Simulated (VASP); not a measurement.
**Tl: single point with r2SCAN**

Crystal: Tl.

```xyz
1
Lattice="0.0000 2.4562 2.4562 2.4562 0.0000 2.4562 2.4562 2.4562 0.0000" Properties=species:S:1:pos:R:3 pbc="T T T"
Tl    0.0000    0.0000    0.0000
```

This isn't the form of Tl at room conditions, which is hcp.

- Program: VASP 6.6.1
- Task: single point
- Functional: r2SCAN
- Potentials or basis: VASP PAW PBE potentials, release 64 (Tl_d)
- Cutoff: 520 eV
- k mesh: 12 × 12 × 12
- Occupations: fermi-dirac, width 0.1 eV
- Spin: no spin polarisation

The pressure is 0.3 GPa. The band gap on the k mesh is zero (an odd number of electrons rules out a gap without spin polarisation).

Levels at points of the mesh, in eV from the Fermi level:
```tsv
k point	band 3	band 4	band 5	band 6	band 7	band 8	band 9	band 10
(0.00, 0.00, 0.00)	-12.09	-11.83	-11.83	-10.17	10.34	10.34	10.34	11.60
(0.50, 0.00, 0.00)	-12.08	-11.59	-11.59	-5.56	-2.77	8.27	8.27	11.01
(0.50, 0.50, 0.00)	-11.61	-11.53	-11.53	-3.86	-1.72	4.16	4.16	7.87
```

Wall time 2.3 min on 1 thread of AMD EPYC 9755 128-Core Processor, with other jobs on the host, peak memory 0.14 GiB.

Caveat: the PAW data sets were made with another functional, which shifts forces and pressure a little; spin-orbit coupling is left out, which moves the levels of the heavy elements.
